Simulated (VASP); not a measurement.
# BaTiO3 (Pm) in VASP: single point with r2SCAN+U

Aim: the single point of BaTiO3 with r2SCAN+U.

All numbers are computed with VASP 6.6.1; they aren't measurements. Logs are shortened: lines on timing, memory, paths and dates and some standing lists are left out, and cuts for length are marked.

## 1. The cell of the first run

The structure is monoclinic, space group Pm (No. 6). Conventional cell: a = 4.024 Å, b = 3.995 Å, c = 4.024 Å, α = 90.00°, β = 90.11°, γ = 90.00°. Within 3.6 Å of Ba (site symmetry m) lie 12 O at 2.62 to 3.07 Å and 8 Ti at 3.44 to 3.52 Å. Within 2.5 Å of Ti (site symmetry m) lie 6 O at 1.91 to 2.12 Å. Within 2.7 Å of O (site symmetry m) lie 2 Ti at 2.01 Å and 2 O at 2.60 Å and 2 Ba at 2.62 to 2.69 Å. O (site symmetry m) has 2 Ti at 1.91 to 2.12 Å within 2.5 Å. O (site symmetry m) has 2 Ti at 1.91 to 2.12 Å within 2.5 Å.

## 2. Single point, r2SCAN+U (atom 3 (O) moved by (-0.225, +0.225) A along y and z)

POSCAR reads:

```
BaTiO3
1.0
    3.9951440287      0.0000000000      0.0000000000
    0.0000000000      2.8424767306      2.8480072403
    0.0000000000     -2.8424767306      2.8480072403
Ba Ti O
1 1 3
Direct
    0.0000000000      0.0044061011      0.0044061011
    0.5000000000      0.5135753575      0.5135753575
    0.0000000000      0.4946365450      0.5737928658
    0.5000000000      0.4954342957      0.9880908444
    0.5000000000      0.9880908444      0.4954342957
```

INCAR.step1 reads:

```
ALGO = Normal ; EDIFF = 1E-4
ENCUT = 520 ; GGA = PE
ISMEAR = 0 ; LASPH = T
LCHARG = F ; LDAU = T
LDAUJ = 0 0 0 ; LDAUL = -1 2 -1
LDAUTYPE = 2 ; LDAUU = 0 4 0
LMAXMIX = 4 ; LREAL = F
LWAVE = T ; NBANDS = 28
NELM = 150 ; PREC = Accurate
SIGMA = 0.05
```

INCAR.step2 reads:

```
ALGO = Normal ; EDIFF = 1E-7
ENCUT = 520 ; ISIF = 2
ISMEAR = 0 ; ISTART = 1
LASPH = T ; LCHARG = F
LDAU = T ; LDAUJ = 0 0 0
LDAUL = -1 2 -1 ; LDAUPRINT = 1
LDAUTYPE = 2 ; LDAUU = 0 4 0
LMAXMIX = 4 ; LMIXTAU = T
LREAL = F ; LWAVE = F
METAGGA = R2SCAN ; NBANDS = 28
NELM = 150 ; PREC = Accurate
SIGMA = 0.05
```

KPOINTS reads:

```
k-points
0
Gamma
  6 6 6
```

Potentials or basis: VASP PAW PBE potentials, release 64 (Ba_sv, Ti_sv, O).

Run with:

```sh
cat potpaw_PBE.64/Ba_sv/POTCAR potpaw_PBE.64/Ti_sv/POTCAR potpaw_PBE.64/O/POTCAR > POTCAR
cp INCAR.step1 INCAR
mpirun -np 1 vasp_std > vasp.out
cp INCAR.step2 INCAR
mpirun -np 1 vasp_std > vasp.out
```

OUTCAR:

```text
EDIFF = 1E-7
   ENCUT = 520
   ISIF = 2
   ISMEAR = 0
   ISTART = 1
   LASPH = T
   LREAL = F
   METAGGA = R2SCAN
   NELM = 150
   PREC = Accurate

 ion  position               nearest neighbor table
   1  0.000  0.004  0.004-   3 2.62   3 2.69   5 2.81   4 2.81   4 2.81   5 2.81   5 2.86   4 2.86
                             5 2.86   4 2.86   3 3.03   3 3.07   2 3.44   2 3.44   2 3.47   2 3.47
   2  0.500  0.514  0.514-   4 1.91   5 1.91   3 2.01   3 2.01   5 2.12   4 2.12   1 3.44   1 3.44
                             1 3.47   1 3.47   1 3.47   1 3.47   1 3.52   1 3.52
   3  0.000  0.495  0.574-   2 2.01   2 2.01   1 2.62   1 2.69   1 3.03   1 3.07
   4  0.500  0.495  0.988-   2 1.91   2 2.12   1 2.81   1 2.81   1 2.86   1 2.86
   5  0.500  0.988  0.495-   2 1.91   2 2.12   1 2.81   1 2.81   1 2.86   1 2.86

  LATTYP: Found a base centered orthorhombic cell.
 ALAT       =     5.6849534612
 B/A-ratio  =     1.0019456658
 C/A-ratio  =     0.7027575610

  Lattice vectors:

 A1 = (   0.0000000000,   2.8424767306,  -2.8480072403)
 A2 = (   0.0000000000,   2.8424767306,   2.8480072403)
 A3 = (   3.9951440287,   0.0000000000,   0.0000000000)

Analysis of symmetry for initial positions (statically):
=====================================================================
 Subroutine PRICEL returns:
 Original cell was already a primitive cell.

 Routine SETGRP: Setting up the symmetry group for a
 base centered orthorhombic supercell.

 Subroutine GETGRP returns: Found  2 space group operations
 (whereof  2 operations were pure point group operations)
 out of a pool of  8 trial point group operations.

The static configuration has the point symmetry C_1h.

Analysis of symmetry for dynamics (positions and initial velocities):
=====================================================================
 Subroutine PRICEL returns:
 Original cell was already a primitive cell.

 Routine SETGRP: Setting up the symmetry group for a
 base centered orthorhombic supercell.

 Subroutine GETGRP returns: Found  2 space group operations
 (whereof  2 operations were pure point group operations)
 out of a pool of  8 trial point group operations.

The dynamic configuration has the point symmetry C_1h.

 Subroutine INISYM returns: Found  2 space group operations
 (whereof  2 operations are pure point group operations),
 and found     1 'primitive' translations

----------------------------------------------------------------------------------------

                                     Primitive cell

  volume of cell :      64.6845

  direct lattice vectors                    reciprocal lattice vectors
     3.995144029  0.000000000  0.000000000     0.250303867  0.000000000  0.000000000
     0.000000000  2.842476731  2.848007240     0.000000000  0.175902935  0.175561351
     0.000000000 -2.842476731  2.848007240     0.000000000 -0.175902935  0.175561351

  length of vectors
     3.995144029  4.023781704  4.023781704     0.250303867  0.248522898  0.248522898

  position of ions in fractional coordinates (direct lattice)
     0.000000000  0.004406101  0.004406101
     0.500000000  0.513575358  0.513575358
     0.000000000  0.494636545  0.573792866
     0.500000000  0.495434296  0.988090844
     0.500000000  0.988090844  0.495434296

  ion indices of the primitive-cell ions
   primitive index   ion index
                 1           1
                 2           2
                 3           3
                 4           4
                 5           5

----------------------------------------------------------------------------------------

 KPOINTS: k-points

Automatic generation of k-mesh.
 Grid dimensions read from file:
 generate k-points for:    6    6    6

 Generating k-lattice:

  Cartesian coordinates                     Fractional coordinates (reciprocal lattice)
     0.041717311  0.000000000  0.000000000     0.166666667  0.000000000  0.000000000
     0.000000000  0.029317156  0.029260225     0.000000000  0.166666667  0.000000000
     0.000000000 -0.029317156  0.029260225     0.000000000  0.000000000  0.166666667

  Length of vectors
     0.041717311  0.041420483  0.041420483

  Shift w.r.t. Gamma in fractional coordinates (k-lattice)
     0.000000000  0.000000000  0.000000000

 Subroutine IBZKPT returns following result:
 ===========================================

 Found     80 irreducible k-points:

 Following reciprocal coordinates:
            Coordinates               Weight
  0.000000  0.000000  0.000000      1.000000
  0.166667  0.000000  0.000000      2.000000
  0.333333  0.000000  0.000000      2.000000
  0.500000  0.000000  0.000000      1.000000
  0.000000  0.166667 -0.000000      2.000000
  0.000000  0.000000 -0.166667      2.000000
[... 16 lines left out ...]
  0.166667  0.500000  0.000000      2.000000
 -0.166667  0.000000  0.500000      2.000000
 [... further k-points ...]
   k-points           NKPTS =     80   k-points in BZ     NKDIM =     80   number of bands    NBANDS=     28
   number of dos      NEDOS =    301   number of ions     NIONS =      5
   total plane-waves  NPLWV =  27000
   dimension x,y,z NGX =    30 NGY =   30 NGZ =   30
   dimension x,y,z NGXF=    60 NGYF=   60 NGZF=   60
   ions per type =               1   1   3
   NGX,Y,Z   is equivalent  to a cutoff of  12.48, 12.39, 12.39 a.u.
   NGXF,Y,Z  is equivalent  to a cutoff of  24.97, 24.79, 24.79 a.u.
 SYSTEM =  unknown system
   PREC   = accura    normal or accurate (medium, high low for compatibility)
   ISTART =      1    job   : 0-new  1-cont  2-samecut
   ICHARG =      0    charge: 1-file 2-atom 10-const
   ISPIN  =      1    spin polarized calculation?
   LNONCOLLINEAR =      F non collinear calculations
   LSORBIT =      F    spin-orbit coupling
   LASPH  =      T    aspherical Exc in radial PAW
   ENCUT  =  520.0 eV  38.22 Ry    6.18 a.u.   7.43  7.48  7.48*2*pi/ulx,y,z
   NELM   =    150;   NELMIN=  2; NELMDL=  0     # of ELM steps
   EDIFF  = 0.1E-06   stopping-criterion for ELM
   LREAL  =      F    real-space projection
   EDIFFG = 0.1E-05   stopping-criterion for IOM
   NSW    =      0    number of steps for IOM
   IBRION =     -1    ionic relax: 0-MD 1-quasi-New 2-CG
   NFREE  =      0    steps in history (QN), initial steepest desc. (CG)
   ISIF   =      2    stress and relaxation
   ISYM   =      2    0-nonsym 1-usesym 2-fastsym
   POTIM  = 0.5000    time-step for ionic-motion
   TEBEG  =    0.0;   TEEND  =   0.0 temperature during run
   PSTRESS=    0.0 pullay stress
   NELECT =      40.0000    total number of electrons
   NUPDOWN=      -1.0000    fix difference up-down
   EMIN   =  10.00;   EMAX   =-10.00  energy-range for DOS
   EFERMI =   0.00;   METHOD = LEGACY
   ISMEAR =     0;   SIGMA  =   0.05  broadening in eV -4-tet -1-fermi 0-gaus
   EFERMI_NEDOS =   21; number of points for ismear=-14 and -15
   IALGO  =     38    algorithm
   IMIX   =      4    mixing-type and parameters
     AMIX     =   0.40;   BMIX     =  1.00
     AMIX_MAG =   1.60;   BMIX_MAG =  1.00
  volume/ion in A,a.u.               =      12.94        87.30
  Fermi-wavevector in a.u.,A,eV,Ry     =   1.394745  2.635685 26.467582  1.945312
  Thomas-Fermi vector in A             =   2.518264
   LORBIT       =      0    0 simple, 1 ext, 2 COOP (PROOUT), +10 PAW based schemes
 LDA+U is selected, type is set to LDAUTYPE =  2
   angular momentum for each species LDAUL =    -1    2   -1
   U (eV)           for each species LDAUU =   0.0  4.0  0.0
   J (eV)           for each species LDAUJ =   0.0  0.0  0.0
   METAGGA = R2SCAN    functional components
   LHFCALC =     F    Hartree Fock is set to
   AEXX    =    0.0000 exact exchange contribution
   IVDW    =     0    specifies the selected vdW correction
   LEPSILON=     F    determine dielectric tensor
   LRPA    =     F    only Hartree local field effects (RPA)
 non-spin polarized calculation
 Gauss-broadening in eV      SIGMA  =   0.05
  energy-cutoff  :      520.00
  volume of cell :       64.68
 maximum number of plane-waves:      1765
 NGX is ok and might be reduce to    30

atom =   2  type =  2  l = 2

 onsite density matrix

spin component  1

  0.0966  0.0000  0.0000  0.0018  0.0000
  0.0000  0.2392 -0.0012  0.0000  0.0007
  0.0000 -0.0012  0.1326  0.0000 -0.0553
  0.0018  0.0000  0.0000  0.0928  0.0000
  0.0000  0.0007 -0.0553  0.0000  0.2049

spin component  2

  0.0966  0.0000  0.0000  0.0018  0.0000
  0.0000  0.2392 -0.0012  0.0000  0.0007
  0.0000 -0.0012  0.1326  0.0000 -0.0553
  0.0018  0.0000  0.0000  0.0928  0.0000
  0.0000  0.0007 -0.0553  0.0000  0.2049

 occupancies and eigenvectors

  o =  0.0921  v = -0.3781  0.0000  0.0000  0.9258  0.0000  0.0000  0.0000  0.0000  0.0000  0.0000      0.0000  0.0000  0.0000  0.0000  0.0000  0.0000  0.0000  0.0000  0.0000  0.0000
  o =  0.0921  v =  0.0000  0.0000  0.0000  0.0000  0.0000 -0.3781  0.0000  0.0000  0.9258  0.0000      0.0000  0.0000  0.0000  0.0000  0.0000  0.0000  0.0000  0.0000  0.0000  0.0000
  o =  0.0974  v =  0.0000  0.0000  0.0000  0.0000  0.0000 -0.9258  0.0000  0.0000 -0.3781  0.0000      0.0000  0.0000  0.0000  0.0000  0.0000  0.0000  0.0000  0.0000  0.0000  0.0000
  o =  0.0974  v = -0.9258  0.0000  0.0000 -0.3781  0.0000  0.0000  0.0000  0.0000  0.0000  0.0000      0.0000  0.0000  0.0000  0.0000  0.0000  0.0000  0.0000  0.0000  0.0000  0.0000
  o =  0.1027  v =  0.0000  0.0053  0.8795  0.0000  0.4758  0.0000  0.0000  0.0000  0.0000  0.0000      0.0000  0.0000  0.0000  0.0000  0.0000  0.0000  0.0000  0.0000  0.0000  0.0000
  o =  0.1027  v =  0.0000  0.0000  0.0000  0.0000  0.0000  0.0000  0.0053  0.8795  0.0000  0.4758      0.0000  0.0000  0.0000  0.0000  0.0000  0.0000  0.0000  0.0000  0.0000  0.0000
  o =  0.2345  v =  0.0000  0.2364  0.4612  0.0000 -0.8552  0.0000  0.0000  0.0000  0.0000  0.0000      0.0000  0.0000  0.0000  0.0000  0.0000  0.0000  0.0000  0.0000  0.0000  0.0000
  o =  0.2345  v =  0.0000  0.0000  0.0000  0.0000  0.0000  0.0000  0.2364  0.4612  0.0000 -0.8552      0.0000  0.0000  0.0000  0.0000  0.0000  0.0000  0.0000  0.0000  0.0000  0.0000
  o =  0.2394  v =  0.0000  0.0000  0.0000  0.0000  0.0000  0.0000 -0.9716  0.1170  0.0000 -0.2055      0.0000  0.0000  0.0000  0.0000  0.0000  0.0000  0.0000  0.0000  0.0000  0.0000
  o =  0.2394  v =  0.0000 -0.9716  0.1170  0.0000 -0.2055  0.0000  0.0000  0.0000  0.0000  0.0000      0.0000  0.0000  0.0000  0.0000  0.0000  0.0000  0.0000  0.0000  0.0000  0.0000

 number of electron      39.9999993 magnetization

 Free energy of the ion-electron system (eV)
  ---------------------------------------------------
  ext. energy  EPLUGINS =         0.00000000
  ---------------------------------------------------
  free energy    TOTEN  =       -71.33426243 eV

  energy without entropy =      -71.33426243  energy(sigma->0) =      -71.33426243

 E-fermi :   4.0089     XC(G=0): -11.8635

 val. band max:        3.7221499013   @ k =   0.5000   0.5000   0.5000
 cond. band min:       6.3367320600   @ k =   0.0000   0.0000   0.0000
 fundamental gap:      2.6145821586
 Fermi energy:         4.0089402876

 k-point     1 :       0.0000    0.0000    0.0000
  band No.  band energies     occupation
      1     -56.3082      2.00000
      2     -31.4340      2.00000
      3     -31.4270      2.00000
      4     -31.4075      2.00000
      5     -21.8700      2.00000
      6     -14.3039      2.00000
[... 20 lines left out ...]
     27       9.4387      0.00000
     28      11.5505      0.00000

 k-point     2 :       0.1667    0.0000    0.0000
  band No.  band energies     occupation
      1     -56.3080      2.00000
      2     -31.4336      2.00000
      3     -31.4268      2.00000
      4     -31.4194      2.00000
      5     -21.8383      2.00000
      6     -14.3212      2.00000
[... 674 lines left out ...]
 k-point    24 :      -0.1667    0.0000    0.5000
  band No.  band energies     occupation
      1     -56.3070      2.00000
      2     -31.4766      2.00000
      3     -31.4281      2.00000
      4     -31.4177      2.00000
      5     -21.7266      2.00000
      6     -14.3954      2.00000
[... 20 lines left out ...]
     27      12.3441      0.00000
     28      12.8557      0.00000

 [... further k-points ...]

------------------------ aborting loop because EDIFF is reached ----------------------------------------

  FORCE on cell =-STRESS in cart. coord.  units (eV):
  Direction    XX          YY          ZZ          XY          YZ          ZX
  --------------------------------------------------------------------------------------
  -------------------------------------------------------------------------------------
  Total        1.8537802      2.1535877      1.6160497      0.0000000      0.0308832      0.0000000
  in kB       45.9164585     53.3424176     40.0280885      0.0000000      0.7649488      0.0000000
  external PRESSURE =      46.4289882 kB  Pullay stress =       0.0000000 kB

 VOLUME and BASIS-vectors are now :
 -----------------------------------------------------------------------------
  energy-cutoff  :      520.00
  volume of cell :       64.68
      direct lattice vectors                 reciprocal lattice vectors
     3.995144029  0.000000000  0.000000000     0.250303867  0.000000000  0.000000000
     0.000000000  2.842476731  2.848007240     0.000000000  0.175902935  0.175561351
     0.000000000 -2.842476731  2.848007240     0.000000000 -0.175902935  0.175561351

 POSITION                                       TOTAL-FORCE (eV/Angst)
 -----------------------------------------------------------------------------------
      0.00000      0.00000      0.02510         0.000000     -0.280185      0.184545
      1.99757      0.00000      2.92533         0.000000     -0.294875     -0.237782
      0.00000     -0.22500      3.04289         0.000000      1.431826     -1.335680
      1.99757     -1.40036      4.22509         0.000000     -1.240951      1.242127
      1.99757      1.40036      4.22509         0.000000      0.384185      0.146790
 -----------------------------------------------------------------------------------
    total drift:                                0.000000      0.000116      0.009773

  FREE ENERGIE OF THE ION-ELECTRON SYSTEM (eV)
  ---------------------------------------------------
  free  energy   TOTEN  =       -71.3342624284 eV

  energy  without entropy=      -71.3342624284  energy(sigma->0) =      -71.33426243
```

Wall time 4.5 min (1 thread of Intel Xeon 6975P-C (Granite Rapids), shared host); peak memory 0.28 GiB.

Results:

```
Free energy            : -71.3343 eV
Pressure               : 4.6 GPa
Largest force          : 1.958 eV/Å
Band gap on the k mesh : 2.61 eV (least direct gap 2.92 eV)
```

Forces in eV/Å, atoms in the order of the input:
```
Ba   0.000 -0.280  0.185
Ti   0.000 -0.295 -0.238
O    0.000  1.432 -1.336
O    0.000 -1.241  1.242
O    0.000  0.384  0.147
```

Levels at points of the mesh, in eV from the valence-band top:
```csv
k point,band 16,band 17,band 18,band 19,band 20,band 21,band 22,band 23,band 24,band 25
"(0.00, 0.00, 0.00)",-1.36,-1.24,-0.60,-0.48,-0.31,2.61,2.84,2.98,4.22,4.27
"(0.50, 0.00, 0.00)",-2.19,-1.75,-1.14,-1.13,-1.08,2.91,3.88,4.15,4.22,5.97
"(0.00, 0.50, 0.00)",-1.94,-1.92,-1.83,-0.91,-0.76,2.98,4.19,4.25,4.26,6.11
"(0.00, 0.00, 0.50)",-2.13,-1.95,-1.79,-1.00,-0.74,2.85,4.21,4.32,4.36,6.15
"(0.50, 0.50, 0.00)",-2.59,-2.04,-1.02,-0.90,-0.27,4.07,4.27,4.70,4.93,7.63
"(0.50, 0.00, 0.50)",-2.67,-2.09,-1.11,-1.09,-0.04,4.22,4.28,4.57,4.90,7.71
"(0.00, 0.50, 0.50)",-2.75,-1.47,-1.04,-0.98,-0.28,4.24,4.38,4.67,5.08,7.84
"(0.50, 0.50, 0.50)",-2.41,-2.37,-0.24,-0.19,0.00,4.70,4.89,4.90,6.77,7.15
```

Eigenvalues of the final occupation matrices:
```
    site  spin  trace               eigenvalues
site 2 d     1   0.77  0.09 0.10 0.10 0.23 0.24
site 2 d     2   0.77  0.09 0.10 0.10 0.23 0.24
```

Caveat: the cell differs from its parent crystal (atom 3 (O) moved by (-0.225, +0.225) A along y and z); the cell stands under pressure; the PAW data sets were made with another functional, which shifts forces and pressure a little; spin-orbit coupling is left out, which moves the levels of the heavy elements. A k mesh can miss the band edges.
